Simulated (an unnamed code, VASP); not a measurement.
**Ta: VASP beside the unnamed code**

```
Ta
1.0
    -1.85472    1.85472    1.31129
     1.85472   -1.85472    1.31129
     1.85472    1.85472   -1.31129
Ta
1
Direct
  0.00000 0.00000 0.00000
```

Alike in both runs: task single point; functional r2SCAN; k mesh 28 × 28 × 28; occupations gaussian, width 0.15 eV; no spin polarisation.

```csv
,VASP,unnamed code
version,VASP 6.6.1,unnamed code
potentials or method,"VASP PAW PBE potentials, release 64 (Ta_pv)","scalar-relativistic, plane waves, PAW"
plane-wave cutoff (eV),520,500
valence electrons in the cell,11,13
```

VASP gave:

```
gap on the k mesh at the Fermi level (eV)                     : none
pressure (GPa)                                                : 8.5
traceless stress, the component that is largest in VASP (GPa) : 14.94
```

**Question.** Estimate the unnamed code's values.

**Answer.** gap on the k mesh at the Fermi level (eV): none; pressure (GPa): 7.8; traceless stress, the component that is largest in VASP (GPa): 14.86.

VASP's potentials were made for PBE, not for r2SCAN. A gap of «none» marks a metal or a gap that the smearing closes. The functional is the same, so the differences come from potentials, cutoffs and numerics. VASP's potentials hold 11 valence electrons a cell and the unnamed code's 13, so a difference there can come from the potentials and not from the codes.

Spin-orbit coupling is off throughout.

Cost of the runs:

|  | VASP | unnamed code |
| --- | --- | --- |
| wall time | not given | 23 s |
| run on | 1 core | 1 thread |
| processor | virtual AMD Turin | Intel Xeon Platinum 8488C (Sapphire Rapids) |
| launch command | `mpirun -np 1 vasp_std > vasp.out` | `dft run input.yaml --threads 1 --pin off --max-ram 2560MiB --backend cpu --events-out ev --progress --plain --runs-dir out` |

Each time is that of a single run on a shared host, so it is rough. A run may also have computed things that aren't shown. The unnamed code was a development build. These times show the scale of the cost.
